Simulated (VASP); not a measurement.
Crystal: AgI.

```
Ag I
1.0
    -2.33478    2.32432    3.29075
     2.33478   -2.32432    3.29075
     2.33478    2.32432   -3.29075
Ag I
1 1
Direct
  0.24938 0.74938 0.50000
  0.00062 0.00062 0.00000
```

This cell differs from its parent crystal: uniaxial x strain +0.5%.

Base run:

```yaml
Program: VASP 6.6.1
Functional: r2SCAN
Potentials_or_basis: VASP PAW PBE potentials, release 64 (Ag, I)
Cutoff: 550 eV
k_mesh: 8 × 8 × 8
Occupations: gaussian, width 0.01 eV
Spin: no spin polarisation
```

Its results: band gap on the k mesh 1.79 eV; pressure -0.2 GPa.

The run is repeated on the same cell with these changes: functional from r2SCAN to PBE; cutoff from 550 eV to 500 eV; occupations from gaussian, width 0.01 eV to fermi-dirac, width 0.02 eV. What comes out?

Band gap on the k mesh 1.34 eV; pressure 0.5 GPa.

Caveats: spin-orbit coupling is left out, which moves the levels of the heavy elements; the PAW data sets were made with another functional, which shifts forces and pressure a little (at least some runs).

Wall times with 2 atoms in the input: PBE single point, 68 s; r2SCAN single point, 3.7 min. They ran on one MPI rank of Intel Xeon Platinum 8488C (Sapphire Rapids). Launch command: `mpirun -np 1 vasp_std > vasp.out`. This isn't a like-for-like benchmark. The hosts were shared, so the times are rough.
